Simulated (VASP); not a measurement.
# CaInH3 (P6_3/mmc) in VASP: further runs, part 2 of 2

VASP 6.6.1.

### 4 Single point, PBE

This run uses another cell than the first one, of 20.81 Å³/atom.

Contents of INCAR:

```
SYSTEM = CaInH3
PREC     = Accurate       ! precision mode
ENCUT    = 520            ! plane-wave cutoff, eV
EDIFF    = 1E-6           ! SCF threshold, eV
ISMEAR   = 0              ! smearing method
SIGMA    = 0.1            ! smearing width, eV
LREAL    = .False.        ! projectors in reciprocal space
LASPH    = .True.         ! aspherical terms in the spheres
NELM     = 60             ! most SCF steps
ALGO     = Normal         ! electronic algorithm
ISIF     = 2              ! what is computed and relaxed
LWAVE    = .False.        ! write WAVECAR
LCHARG   = .False.        ! write CHGCAR
GGA      = PE             ! functional
NBANDS   = 37             ! bands
```

Contents of KPOINTS:

```
regular mesh
0
Gamma
  3 3 4
  0 0 0
```

Contents of POSCAR:

```
CaInH3
1.0
    6.5894308200      0.0000000000      0.0000000000
   -3.2947154100      5.7066144800      0.0000000000
    0.0000000000      0.0000000000      5.5351218900
Ca In H
2 2 6
Direct
    0.3333333300      0.6666666700      0.7500000000
    0.6666666700      0.3333333300      0.2500000000
    0.0000000000      0.0000000000      0.0000000000
    0.0000000000      0.0000000000      0.5000000000
    0.8333333300      0.6666666700      0.7500000000
    0.3333333300      0.1666666700      0.7500000000
    0.8333333300      0.1666666700      0.7500000000
    0.1666666700      0.3333333300      0.2500000000
    0.6666666700      0.8333333300      0.2500000000
    0.1666666700      0.8333333300      0.2500000000
```

Potentials or basis: VASP PAW PBE potentials, release 64 (Ca_sv, In_d, H).

On the command line:

```sh
$ cat potpaw_PBE.64/Ca_sv/POTCAR potpaw_PBE.64/In_d/POTCAR potpaw_PBE.64/H/POTCAR > POTCAR
$ mpirun -np 1 vasp_std > vasp.out
```

OUTCAR:

```text
SYSTEM = CaInH3
   PREC = Accurate
   ENCUT = 520
   EDIFF = 1E-6
   ISMEAR = 0
   LREAL = .False.
   LASPH = .True.
   NELM = 60
   ISIF = 2
   GGA = PE

 ion  position               nearest neighbor table
   1  0.333  0.667  0.750-
   2  0.667  0.333  0.250-
   3  0.000  0.000  0.000-   5 2.35   8 2.35   6 2.35   9 2.35   7 2.35  10 2.35   4 2.77   4 2.77

   4  0.000  0.000  0.500-   5 2.35   8 2.35   6 2.35   9 2.35   7 2.35  10 2.35   3 2.77   3 2.77

   5  0.833  0.667  0.750-   3 2.35   4 2.35
   6  0.333  0.167  0.750-   3 2.35   4 2.35
   7  0.833  0.167  0.750-   3 2.35   4 2.35
   8  0.167  0.333  0.250-   3 2.35   4 2.35
   9  0.667  0.833  0.250-   3 2.35   4 2.35
  10  0.167  0.833  0.250-   3 2.35   4 2.35

  LATTYP: Found a hexagonal cell.
 ALAT       =     6.5894308200
 C/A-ratio  =     0.8400000002

  Lattice vectors:

 A1 = (   6.5894308200,   0.0000000000,   0.0000000000)
 A2 = (  -3.2947154100,   5.7066144800,   0.0000000000)
 A3 = (   0.0000000000,   0.0000000000,   5.5351218900)

Analysis of symmetry for initial positions (statically):
=====================================================================
 Subroutine PRICEL returns:
 Original cell was already a primitive cell.

 Routine SETGRP: Setting up the symmetry group for a
 hexagonal supercell.

 Subroutine GETGRP returns: Found 24 space group operations
 (whereof 12 operations were pure point group operations)
 out of a pool of 24 trial point group operations.

The static configuration has the point symmetry D_3d.
 The point group associated with its full space group is D_6h.

Analysis of symmetry for dynamics (positions and initial velocities):
=====================================================================
 Subroutine PRICEL returns:
 Original cell was already a primitive cell.
[... 133 lines left out ...]
   LORBIT       =      0    0 simple, 1 ext, 2 COOP (PROOUT), +10 PAW based schemes
   GGA     = PE    functional components
   LHFCALC =     F    Hartree Fock is set to
   AEXX    =    0.0000 exact exchange contribution
   IVDW    =     0    specifies the selected vdW correction
   LEPSILON=     F    determine dielectric tensor
   LRPA    =     F    only Hartree local field effects (RPA)
 non-spin polarized calculation
 Gauss-broadening in eV      SIGMA  =   0.10
  energy-cutoff  :      520.00
  volume of cell :      208.14
 maximum number of plane-waves:      5648
 NGX is ok and might be reduce to    50

 number of electron      51.9999990 magnetization

 Free energy of the ion-electron system (eV)
  ---------------------------------------------------
  ext. energy  EPLUGINS =         0.00000000
  ---------------------------------------------------
  free energy    TOTEN  =       -24.13445486 eV

  energy without entropy =      -24.10485061  energy(sigma->0) =      -24.11965274

 E-fermi :   2.6398     XC(G=0):  -7.7462

 val. band max:        2.6050707964   @ k =   0.3333   0.3333   0.2500
 cond. band min:       2.6475571235   @ k =   0.3333   0.3333   0.2500
 fundamental gap:      0.0424863271
 Fermi energy:         2.6398026410

 k-point     1 :       0.0000    0.0000    0.0000
  band No.  band energies     occupation
      1     -41.2195      2.00000
      2     -41.2188      2.00000
      3     -22.1650      2.00000
      4     -22.1650      2.00000
      5     -22.1592      2.00000
      6     -22.1592      2.00000
[... 349 lines left out ...]
     36       4.4456      0.00000
     37       4.4603      0.00000

------------------------ aborting loop because EDIFF is reached ----------------------------------------

  FORCE on cell =-STRESS in cart. coord.  units (eV):
  Direction    XX          YY          ZZ          XY          YZ          ZX
  --------------------------------------------------------------------------------------
  -------------------------------------------------------------------------------------
  Total       -7.4344009     -7.4344009      1.4794757      0.0000000      0.0000000      0.0000000
  in kB      -57.2272575    -57.2272574     11.3884543      0.0000000      0.0000000      0.0000000
  external PRESSURE =     -34.3553535 kB  Pullay stress =       0.0000000 kB

 VOLUME and BASIS-vectors are now :
 -----------------------------------------------------------------------------
  energy-cutoff  :      520.00
  volume of cell :      208.14
      direct lattice vectors                 reciprocal lattice vectors
     6.589430820  0.000000000  0.000000000     0.151758176  0.087617624  0.000000000
    -3.294715410  5.706614480  0.000000000     0.000000000  0.175235247  0.000000000
     0.000000000  0.000000000  5.535121890     0.000000000  0.000000000  0.180664495

 POSITION                                       TOTAL-FORCE (eV/Angst)
 -----------------------------------------------------------------------------------
     -0.00000      3.80441      4.15134         0.000000      0.000000     -0.000000
      3.29472      1.90220      1.38378         0.000000      0.000000     -0.000000
      0.00000      0.00000      0.00000         0.000000      0.000000     -0.000000
      0.00000      0.00000      2.76756         0.000000      0.000000     -0.000000
      3.29472      3.80441      4.15134        -0.000000      0.022658     -0.000000
      1.64736      0.95110      4.15134        -0.019623     -0.011329     -0.000000
      4.94207      0.95110      4.15134         0.019623     -0.011329      0.000000
      0.00000      1.90220      1.38378         0.000000     -0.022658      0.000000
      1.64736      4.75551      1.38378         0.019623      0.011329     -0.000000
     -1.64736      4.75551      1.38378        -0.019623      0.011329      0.000000
 -----------------------------------------------------------------------------------
    total drift:                               -0.000011      0.000006      0.000000

  FREE ENERGIE OF THE ION-ELECTRON SYSTEM (eV)
  ---------------------------------------------------
  free  energy   TOTEN  =       -24.1344548581 eV

  energy  without entropy=      -24.1048506121  energy(sigma->0) =      -24.11965274
```

OSZICAR:

```text
N       E                     dE             d eps       ncg     rms          rms(c)
DAV:   1     0.485558022339E+03    0.48556E+03   -0.23284E+04   666   0.139E+03
DAV:   2     0.195254831433E+02   -0.46603E+03   -0.45437E+03   671   0.393E+02
DAV:   3    -0.223436170396E+02   -0.41869E+02   -0.41046E+02   972   0.130E+02
DAV:   4    -0.258578369280E+02   -0.35142E+01   -0.34900E+01   996   0.312E+01
DAV:   5    -0.261394416727E+02   -0.28160E+00   -0.28128E+00  1204   0.711E+00    0.998E+00
DAV:   6    -0.243120188516E+02    0.18274E+01   -0.26482E+00   919   0.557E+00    0.458E+00
DAV:   7    -0.241188808947E+02    0.19314E+00   -0.18118E+00   996   0.417E+00    0.130E+00
DAV:   8    -0.241414968667E+02   -0.22616E-01   -0.24081E-01   880   0.174E+00    0.517E-01
DAV:   9    -0.241337840940E+02    0.77128E-02   -0.26852E-02  1052   0.507E-01    0.182E-01
DAV:  10    -0.241342093454E+02   -0.42525E-03   -0.68386E-03  1080   0.238E-01    0.148E-01
DAV:  11    -0.241344682462E+02   -0.25890E-03   -0.75669E-04   988   0.102E-01    0.390E-02
DAV:  12    -0.241344537675E+02    0.14479E-04   -0.65833E-05   855   0.401E-02    0.159E-02
DAV:  13    -0.241344549503E+02   -0.11828E-05   -0.14953E-05   972   0.144E-02    0.517E-03
DAV:  14    -0.241344548581E+02    0.92140E-07   -0.15847E-06   687   0.632E-03
   1 F= -.24134455E+02 E0= -.24119653E+02  d E =-.296042E-01
```

stdout:

```text
POSCAR found type information on POSCAR CaInH
 POSCAR found :  3 types and      10 ions
 scaLAPACK will be used
 LDA part: xc-table for (Slater+PW92), standard interpolation
 POSCAR, INCAR and KPOINTS ok, starting setup
 FFT: planning ... GRIDC
 FFT: planning ... GRID_SOFT
 FFT: planning ... GRID
 WAVECAR not read
 entering main loop
```

Run time: 78 s. Hardware: 1 thread of Intel Xeon Platinum 8259CL at 2.50GHz (Skylake/Cascade Lake), shared host; peak memory 0.34 GiB.

What came out:

```yaml
Free_energy: -24.1345 eV
Pressure: -3.4 GPa
Largest_force: 0.023 eV/Å
Band_gap_on_the_k_mesh: zero (bands 26 and 27 overlap by 0.18 eV)
```

Forces in eV/Å, atoms in the order of the input:
```
Ca   0.000  0.000  0.000
Ca   0.000  0.000  0.000
In   0.000  0.000  0.000
In   0.000  0.000  0.000
H    0.000  0.023  0.000
H   -0.020 -0.011  0.000
H    0.020 -0.011  0.000
H    0.000 -0.023  0.000
H    0.020  0.011  0.000
H   -0.020  0.011  0.000
```

Caveat: the k points lie up to 0.37 Å⁻¹ apart; spin-orbit coupling is left out, which moves the levels of the heavy elements.

### 5 Summary

| cell | k mesh | cutoff (eV) | gap on the mesh (eV) | pressure (GPa) |
| --- | --- | --- | --- | --- |
| a = 4.806, b = 4.806, c = 7.042 Å, angles 90.0, 90.0, 120.0°, 10 atoms, atomic positions A | 6 × 6 × 8 | 500 | none | 0.0 |
| a = 4.809, b = 4.809, c = 7.010 Å, angles 90.0, 90.0, 120.0°, 10 atoms, atomic positions B | 12 × 12 × 6 | 500 | none | 0.0 |
| a = 6.589, b = 6.589, c = 5.535 Å, angles 90.0, 90.0, 120.0°, 10 atoms, atomic positions C | 3 × 3 × 4 | 520 | none | -3.4 |

Alike in all rows: task single point; level PBE; potentials or basis VASP PAW PBE potentials, release 64 (Ca_sv, In_d, H); no spin polarisation; smearing gaussian 0.1 eV.

Caveats: some runs use coarse meshes; spin-orbit coupling is left out, which moves the levels of the heavy elements.

Total energies depend on the potentials used, so only differences within one code and one set of settings carry meaning.

The gap in the log of VASP goes by the Fermi energy; the results here count the filled bands.